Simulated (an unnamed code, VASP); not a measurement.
## Two plane-wave programs on CoBr3

```
Co Br
1.0
     5.18615    0.00000    0.00000
     0.00000    5.18615    0.00000
     0.00000    0.00000    5.18615
Co Br
1 3
Direct
  0.00000 0.00000 0.00000
  0.50000 0.00000 0.00000
  0.00000 0.00000 0.50000
  0.00000 0.50000 0.00000
```

Alike in both runs: task single point; functional PBE; k mesh 6 × 6 × 6; occupations gaussian, width 0.05 eV; collinear spin; Hubbard terms Co d U = 3.3 eV.

```csv
,VASP,unnamed code
version,VASP 6.6.1,unnamed code
potentials or method,"VASP PAW PBE potentials, release 64 (Co, Br)","scalar-relativistic, plane waves, PAW"
plane-wave cutoff (eV),520,420
valence electrons in the cell,30,38
```

```csv
,VASP,unnamed code,unnamed code less VASP
gap on the k mesh at the Fermi level (eV),none,none,-
pressure (GPa),-1.3,-0.8,+0.47
net moment per atom (μB),0.92,0.55,-0.377
size of the moment on the site where the two differ most (μB),0.28,0.12,-0.163
```

The net moments are unlike, so the other rows may belong to different states. Site moments also hang on the region over which each program counts them. The programs project onto different local orbitals, so the same U acts differently, and such runs can settle in different states. A gap of «none» marks a metal or a gap that the smearing closes. VASP's potentials hold 30 valence electrons a cell and the unnamed code's 38, so a difference there can come from the potentials and not from the codes. The unnamed code's warnings: filled band counts differ across k points, symmetry narrowed by occupation matrices, xc potential rough in thin density.

How long it took:

- unnamed code: 32 s of wall time on 2 threads of an Arm Neoverse V2, started by `dft run input.yaml --threads 2 --pin off --max-ram 2662MiB --backend cpu --events-out ev --progress --plain --runs-dir out`.

Each time is that of a single run on a shared host, so it is rough. A time includes anything else that the run computed. The unnamed code was a development build.
